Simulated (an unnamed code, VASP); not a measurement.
**Al3H: VASP beside the unnamed code**

Contents of INCAR:

```
  PREC = Accurate
  ENCUT = 600
  EDIFF = 1E-7
  ISMEAR = 0
  SIGMA = 0.1
  LREAL = F
  LASPH = T
  NELM = 60
  ALGO = Fast
  ISIF = 3
  LWAVE = F
  LCHARG = F
  GGA = PE
  IBRION = 2
  NSW = 100
  EDIFFG = -0.01
```

Contents of KPOINTS:

```
regular mesh
0
Gamma
  12 12 12
```

The input POSCAR:

```
Al3H
1.0
    3.8763050600      0.0000000000      0.0000000000
    0.0000000000      3.8763050600      0.0000000000
    0.0000000000      0.0000000000      3.8763050600
Al H
3 1
Direct
    0.0000000000      0.5000000000      0.5000000000
    0.5000000000      0.0000000000      0.5000000000
    0.5000000000      0.5000000000      0.0000000000
    0.0000000000      0.0000000000      0.0000000000
```

Input for the unnamed code:

```yaml
crystal:
  lattice:
    - [3.87630506, 0.0, 0.0]
    - [0.0, 3.87630506, 0.0]
    - [0.0, 0.0, 3.87630506]
  atoms:
    - { symbol: Al, position: [0.0, 0.5, 0.5] }
    - { symbol: Al, position: [0.5, 0.0, 0.5] }
    - { symbol: Al, position: [0.5, 0.5, 0.0] }
    - { symbol: H, position: [0.0, 0.0, 0.0] }
basis:
  ecutwfc: 420
kpoints:
  mp_grid: { grid: [12, 12, 12] }
hamiltonian:
  xc: pbe
scf:
  occupations: { method: gaussian, width: 0.1 }
output:
  forces: true
  stress: true
  eigenvalues: true
  write_density: true
  write_potential: true
  elf: true
  volumetric_format: npy
relax:
  adjacent_minimum: "off"
  f_tol: 0.01
  max_steps: 80
  cell: { stress_tol: 0.05 }
```

Change from the starting cell: species swapped into the ZrAl3 type (Pm-3m, No. 221).

Alike in both runs: task relaxation of cell and atoms; functional PBE; k mesh 12 × 12 × 12; occupations gaussian, width 0.1 eV; no spin polarisation.

```csv
,VASP,unnamed code
version,VASP 6.6.1,unnamed code
potentials or method,"VASP PAW PBE potentials, release 64 (Al, H)","scalar-relativistic, plane waves, PAW"
plane-wave cutoff (eV),600,420
valence electrons in the cell,10,10
```

VASP gave:

* gap on the k mesh at the Fermi level, each at its own relaxed structure (eV): none
* relaxed volume (Å³/atom): 14.81
* relaxed length of the cell vector where the two differ most in proportion (Å): 3.898

Estimate the unnamed code's values.

gap on the k mesh at the Fermi level, each at its own relaxed structure (eV): none; relaxed volume (Å³/atom): 14.83; relaxed length of the cell vector where the two differ most in proportion (Å): 3.900.

A gap of «none» marks a metal or a gap that the smearing closes.

Cost of the runs:

|  | VASP | unnamed code |
| --- | --- | --- |
| wall time | not given | 11 s |
| run on | 1 core | 1 thread |
| processor | virtual AMD Turin | Arm Neoverse V2 |
| launch command | `mpirun -np 1 vasp_std > vasp.out` | `dft run input.yaml --threads 1 --pin off --max-ram 2560MiB --backend cpu --events-out ev --progress --plain --runs-dir out` |

Each time is that of a single run on a shared host, so it is rough. The unnamed code's time covers its whole relaxation, of 4 steps. The unnamed code was a development build. These times show the scale of the cost.
